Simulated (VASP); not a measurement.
# ZrS3 in VASP: single point with PBE+D3(BJ)

Aim: the single point of ZrS3 with PBE+D3(BJ).

Everything below comes from runs of VASP 6.6.1. Logs are shortened: lines on timing, memory, paths and dates and some standing lists are left out, and cuts for length are marked.

## Step 1: The cell of the first run

The cell holds a slab with vacuum, 8 atoms: a = 3.652 Å, b = 5.178 Å, c = 25.912 Å, α = 90.00°, β = 90.00°, γ = 90.00°.

## Step 2: Single point, PBE+D3(BJ)

File INCAR:

```
  ALGO = Normal
  DIPOL = 0.5 0.5 0.500
  EDIFF = 1E-6
  ENCUT = 400
  GGA = PE
  GGA_COMPAT = F
  IDIPOL = 3
  ISIF = 2
  ISMEAR = 0
  IVDW = 12
  LASPH = T
  LCHARG = F
  LDIPOL = T
  LREAL = F
  LWAVE = F
  NBANDS = 40
  NELM = 120
  NELMDL = -8
  PREC = Accurate
  SIGMA = 0.05
```

File KPOINTS:

```
k-points
0
Gamma
  9 7 1
```

File POSCAR:

```
ZrS3
1.0
    3.6516246600      0.0000000000      0.0000000000
    0.0000000000      5.1784842700      0.0000000000
    0.0000000000      0.0000000000     25.9120108825
S Zr
6 2
Direct
    0.2500000000      0.6044495600      0.3859214187
    0.2500000000      0.2067361900      0.3860206029
    0.7500000000      0.9057980700      0.4814170291
    0.2500000000      0.4058435600      0.5185829709
    0.7500000000      0.1049054500      0.6139793971
    0.7500000000      0.7071920700      0.6140785813
    0.7500000000      0.4058902600      0.4465723102
    0.2500000000      0.9057513800      0.5534276898
```

Potentials or basis: VASP PAW PBE potentials, release 64 (S, Zr_sv).

Started as:

```bash
> cat potpaw_PBE.64/S/POTCAR potpaw_PBE.64/Zr_sv/POTCAR > POTCAR
> mpirun -np 1 vasp_std > vasp.out
```

OUTCAR:

```text
EDIFF = 1E-6
   ENCUT = 400
   GGA = PE
   ISIF = 2
   ISMEAR = 0
   IVDW = 12
   LASPH = T
   LREAL = F
   NELM = 120
   NELMDL = -8
   PREC = Accurate
 IVDW          = 12

 ion  position               nearest neighbor table
   1  0.250  0.604  0.386-   2 2.06   7 2.62   7 2.62
   2  0.250  0.207  0.386-   1 2.06   7 2.62   7 2.62
   3  0.750  0.906  0.481-   8 2.61   8 2.61   7 2.74   7 2.74
   4  0.250  0.406  0.519-   7 2.61   7 2.61   8 2.74   8 2.74
   5  0.750  0.105  0.614-   6 2.06   8 2.62   8 2.62
   6  0.750  0.707  0.614-   5 2.06   8 2.62   8 2.62
   7  0.750  0.406  0.447-   4 2.61   4 2.61   2 2.62   2 2.62   1 2.62   1 2.62   3 2.74   3 2.74

   8  0.250  0.906  0.553-   3 2.61   3 2.61   5 2.62   5 2.62   6 2.62   6 2.62   4 2.74   4 2.74

  LATTYP: Found a simple orthorhombic cell.
 ALAT       =     3.6516246600
 B/A-ratio  =     1.4181315858
 C/A-ratio  =     7.0960225366

  Lattice vectors:

 A1 = (   3.6516246600,   0.0000000000,   0.0000000000)
 A2 = (   0.0000000000,   5.1784842700,   0.0000000000)
 A3 = (   0.0000000000,   0.0000000000,  25.9120108825)

Analysis of symmetry for initial positions (statically):
=====================================================================
 Subroutine PRICEL returns:
 Original cell was already a primitive cell.

 Routine SETGRP: Setting up the symmetry group for a
 simple orthorhombic supercell.

 Subroutine GETGRP returns: Found  4 space group operations
 (whereof  1 operations were pure point group operations)
 out of a pool of  8 trial point group operations.

The static configuration has the point symmetry C_1 .
 The point group associated with its full space group is C_2h.

Analysis of symmetry for dynamics (positions and initial velocities):
=====================================================================
 Subroutine PRICEL returns:
 Original cell was already a primitive cell.

 Routine SETGRP: Setting up the symmetry group for a
 simple orthorhombic supercell.

 Subroutine GETGRP returns: Found  4 space group operations
 (whereof  1 operations were pure point group operations)
 out of a pool of  8 trial point group operations.

The dynamic configuration has the point symmetry C_1 .
 The point group associated with its full space group is C_2h.

 Subroutine INISYM returns: Found  4 space group operations
 (whereof  1 operations are pure point group operations),
 and found     1 'primitive' translations

----------------------------------------------------------------------------------------

                                     Primitive cell

  volume of cell :     489.9930

  direct lattice vectors                    reciprocal lattice vectors
     3.651624660  0.000000000  0.000000000     0.273850708  0.000000000  0.000000000
     0.000000000  5.178484270  0.000000000     0.000000000  0.193106698  0.000000000
     0.000000000  0.000000000 25.912010882     0.000000000  0.000000000  0.038592142

  length of vectors
     3.651624660  5.178484270 25.912010882     0.273850708  0.193106698  0.038592142

  position of ions in fractional coordinates (direct lattice)
     0.250000000  0.604449560  0.385921419
     0.250000000  0.206736190  0.386020603
     0.750000000  0.905798070  0.481417029
     0.250000000  0.405843560  0.518582971
     0.750000000  0.104905450  0.613979397
     0.750000000  0.707192070  0.614078581
     0.750000000  0.405890260  0.446572310
     0.250000000  0.905751380  0.553427690

  ion indices of the primitive-cell ions
   primitive index   ion index
                 1           1
                 2           2
                 3           3
                 4           4
                 5           5
                 6           6
                 7           7
                 8           8

----------------------------------------------------------------------------------------

 KPOINTS: k-points

Automatic generation of k-mesh.
 Grid dimensions read from file:
 generate k-points for:    9    7    1

 Generating k-lattice:

  Cartesian coordinates                     Fractional coordinates (reciprocal lattice)
     0.030427856  0.000000000  0.000000000     0.111111111  0.000000000  0.000000000
     0.000000000  0.027586671  0.000000000     0.000000000  0.142857143  0.000000000
     0.000000000  0.000000000  0.038592142     0.000000000  0.000000000  1.000000000

  Length of vectors
     0.030427856  0.027586671  0.038592142

  Shift w.r.t. Gamma in fractional coordinates (k-lattice)
     0.000000000  0.000000000  0.000000000

 Subroutine IBZKPT returns following result:
 ===========================================

 Found     20 irreducible k-points:

 Following reciprocal coordinates:
            Coordinates               Weight
  0.000000  0.000000  0.000000      1.000000
  0.111111  0.000000  0.000000      2.000000
  0.222222  0.000000  0.000000      2.000000
  0.333333  0.000000  0.000000      2.000000
  0.444444  0.000000  0.000000      2.000000
  0.000000  0.142857  0.000000      2.000000
[... 12 lines left out ...]
  0.333333  0.428571  0.000000      4.000000
  0.444444  0.428571  0.000000      4.000000
   k-points           NKPTS =     20   k-points in BZ     NKDIM =     20   number of bands    NBANDS=     40
   number of dos      NEDOS =    301   number of ions     NIONS =      8
   total plane-waves  NPLWV = 155520
   dimension x,y,z NGX =    24 NGY =   36 NGZ =  180
   dimension x,y,z NGXF=    48 NGYF=   72 NGZF=  360
   ions per type =               6   2
   NGX,Y,Z   is equivalent  to a cutoff of  10.93, 11.56, 11.55 a.u.
   NGXF,Y,Z  is equivalent  to a cutoff of  21.85, 23.11, 23.10 a.u.
 SYSTEM =  unknown system
   PREC   = accura    normal or accurate (medium, high low for compatibility)
   ISTART =      0    job   : 0-new  1-cont  2-samecut
   ICHARG =      2    charge: 1-file 2-atom 10-const
   ISPIN  =      1    spin polarized calculation?
   LNONCOLLINEAR =      F non collinear calculations
   LSORBIT =      F    spin-orbit coupling
   LASPH  =      T    aspherical Exc in radial PAW
   ENCUT  =  400.0 eV  29.40 Ry    5.42 a.u.   5.95  8.44 42.26*2*pi/ulx,y,z
   NELM   =    120;   NELMIN=  2; NELMDL= -8     # of ELM steps
   EDIFF  = 0.1E-05   stopping-criterion for ELM
   LREAL  =      F    real-space projection
   EDIFFG = 0.1E-04   stopping-criterion for IOM
   NSW    =      0    number of steps for IOM
   IBRION =     -1    ionic relax: 0-MD 1-quasi-New 2-CG
   NFREE  =      0    steps in history (QN), initial steepest desc. (CG)
   ISIF   =      2    stress and relaxation
   ISYM   =      2    0-nonsym 1-usesym 2-fastsym
   POTIM  = 0.5000    time-step for ionic-motion
   TEBEG  =    0.0;   TEEND  =   0.0 temperature during run
   PSTRESS=    0.0 pullay stress
   NELECT =      60.0000    total number of electrons
   NUPDOWN=      -1.0000    fix difference up-down
   EMIN   =  10.00;   EMAX   =-10.00  energy-range for DOS
   EFERMI =   0.00;   METHOD = LEGACY
   ISMEAR =     0;   SIGMA  =   0.05  broadening in eV -4-tet -1-fermi 0-gaus
   EFERMI_NEDOS =   21; number of points for ismear=-14 and -15
   IALGO  =     38    algorithm
   IMIX   =      4    mixing-type and parameters
     AMIX     =   0.40;   BMIX     =  1.00
     AMIX_MAG =   1.60;   BMIX_MAG =  1.00
  volume/ion in A,a.u.               =      61.25       413.33
  Fermi-wavevector in a.u.,A,eV,Ry     =   0.812946  1.536246  8.991845  0.660882
  Thomas-Fermi vector in A             =   1.922582
   LORBIT       =      0    0 simple, 1 ext, 2 COOP (PROOUT), +10 PAW based schemes
   GGA     = PE    functional components
   LHFCALC =     F    Hartree Fock is set to
   AEXX    =    0.0000 exact exchange contribution
   IVDW    =    12    specifies the selected vdW correction
   LEPSILON=     F    determine dielectric tensor
   LRPA    =     F    only Hartree local field effects (RPA)
 non-spin polarized calculation
 Gauss-broadening in eV      SIGMA  =   0.05
  energy-cutoff  :      400.00
  volume of cell :      489.99
 maximum number of plane-waves:      8950
 NGX is ok and might be reduce to    24
   NGX = 11   NGY = 17   NGZ = 85

 dipolmoment           0.000000      0.000000      0.000000 electrons x Angstroem

 number of electron      60.0000012 magnetization

 dipolmoment           0.000000      0.000000     -0.000000 electrons x Angstroem

 Free energy of the ion-electron system (eV)
  ---------------------------------------------------
  ext. energy  EPLUGINS =         0.00000000
  ---------------------------------------------------
  free energy    TOTEN  =       -51.62386994 eV

  energy without entropy =      -51.62386994  energy(sigma->0) =      -51.62386994

 E-fermi :  -1.8434     XC(G=0):  -3.7544

 val. band max:       -2.2216251122   @ k =   0.0000   0.0000   0.0000
 cond. band min:      -1.0204405119   @ k =   0.0000   0.0000   0.0000
 fundamental gap:      1.2011846003
 Fermi energy:        -1.8433796798

 k-point     1 :       0.0000    0.0000    0.0000
  band No.  band energies     occupation
      1     -50.8145      2.00000
      2     -50.8115      2.00000
      3     -28.9812      2.00000
      4     -28.9406      2.00000
      5     -28.8270      2.00000
      6     -28.8166      2.00000
[... 32 lines left out ...]
     39       2.0425      0.00000
     40       2.7576      0.00000

 k-point     2 :       0.1111    0.0000    0.0000
  band No.  band energies     occupation
      1     -50.8132      2.00000
      2     -50.8104      2.00000
      3     -28.9744      2.00000
      4     -28.9379      2.00000
      5     -28.8507      2.00000
      6     -28.8429      2.00000
[... 32 lines left out ...]
     39       2.2464      0.00000
     40       2.4072      0.00000

 k-point     3 :       0.2222    0.0000    0.0000
  band No.  band energies     occupation
      1     -50.8097      2.00000
      2     -50.8074      2.00000
      3     -28.9566      2.00000
      4     -28.9415      2.00000
      5     -28.9088      2.00000
      6     -28.8999      2.00000
[... 32 lines left out ...]
     39       2.0737      0.00000
     40       2.7134      0.00000

 k-point     4 :       0.3333    0.0000    0.0000
  band No.  band energies     occupation
      1     -50.8057      2.00000
      2     -50.8042      2.00000
      3     -28.9933      2.00000
      4     -28.9828      2.00000
      5     -28.9345      2.00000
      6     -28.9081      2.00000
[... 32 lines left out ...]
     39       2.5592      0.00000
     40       2.8081      0.00000
[... 600 lines left out ...]
     39       2.3784      0.00000
     40       2.4342      0.00000

 k-point    19 :       0.3333    0.4286    0.0000
  band No.  band energies     occupation
      1     -50.8051      2.00000
      2     -50.8047      2.00000
      3     -28.9878      2.00000
      4     -28.9853      2.00000
      5     -28.9265      2.00000
      6     -28.9205      2.00000
[... 32 lines left out ...]
     39       2.4449      0.00000
     40       2.4855      0.00000

 k-point    20 :       0.4444    0.4286    0.0000
  band No.  band energies     occupation
      1     -50.8026      2.00000
      2     -50.8025      2.00000
      3     -29.0324      2.00000
      4     -29.0317      2.00000
      5     -28.9142      2.00000
      6     -28.9122      2.00000
[... 32 lines left out ...]
     39       2.5660      0.00000
     40       2.5916      0.00000

------------------------ aborting loop because EDIFF is reached ----------------------------------------

 vacuum level on the upper side and lower side of the slab       (xc-potential included)        -0.093        -0.093

 Edisp (eV)   -2.31924

 E8    (eV) :    -1.0005

  FORCE on cell =-STRESS in cart. coord.  units (eV):
  Direction    XX          YY          ZZ          XY          YZ          ZX
  --------------------------------------------------------------------------------------
  -------------------------------------------------------------------------------------
  Total      -2.29871    -1.18762    -1.15647     0.00000    -0.00606     0.00000
  in kB      -7.51631    -3.88329    -3.78143     0.00000    -0.01982     0.00000
  external pressure =       -5.06 kB  Pullay stress =        0.00 kB

 VOLUME and BASIS-vectors are now :
 -----------------------------------------------------------------------------
  energy-cutoff  :      400.00
  volume of cell :      489.99
      direct lattice vectors                 reciprocal lattice vectors
     3.651624660  0.000000000  0.000000000     0.273850708  0.000000000  0.000000000
     0.000000000  5.178484270  0.000000000     0.000000000  0.193106698  0.000000000
     0.000000000  0.000000000 25.912010882     0.000000000  0.000000000  0.038592142

 POSITION                                       TOTAL-FORCE (eV/Angst)
 -----------------------------------------------------------------------------------
      0.91291      3.13013     10.00000        -0.000000      0.280052      0.064497
      0.91291      1.07058     10.00257         0.000000     -0.277548      0.064018
      2.73872      4.69066     12.47448         0.000000      0.000867     -0.050742
      0.91291      2.10165     13.43753         0.000000     -0.000867      0.050742
      2.73872      0.54325     15.90944         0.000000      0.277548     -0.064018
      2.73872      3.66218     15.91201         0.000000     -0.280052     -0.064497
      2.73872      2.10190     11.57159         0.000000     -0.003969      0.124757
      0.91291      4.69042     14.34042         0.000000      0.003969     -0.124757
 -----------------------------------------------------------------------------------
    total drift:                                0.000000      0.000017     -0.000002

  FREE ENERGIE OF THE ION-ELECTRON SYSTEM (eV)
  ---------------------------------------------------
  free  energy   TOTEN  =       -53.9431143281 eV

  energy  without entropy=      -53.9431143281  energy(sigma->0) =      -53.94311433

 vacuum level on the upper side and lower side of the slab         3.676         3.676
```

Wall time 11 min (1 thread of Oxide Virtual Turin-like, shared host); peak memory 0.49 GiB.

What came out:

| Quantity | Value |
| --- | --- |
| Free energy | -53.9431 eV |
| Largest force | 0.287 eV/Å |
| Band gap on the k mesh | 1.20 eV |
| Dispersion energy per atom | -0.290 eV |

Forces on the atoms (eV/Å):
```
S    0.000  0.280  0.064
S    0.000 -0.278  0.064
S    0.000  0.001 -0.051
S    0.000 -0.001  0.051
S    0.000  0.278 -0.064
S    0.000 -0.280 -0.064
Zr   0.000 -0.004  0.125
Zr   0.000  0.004 -0.125
```
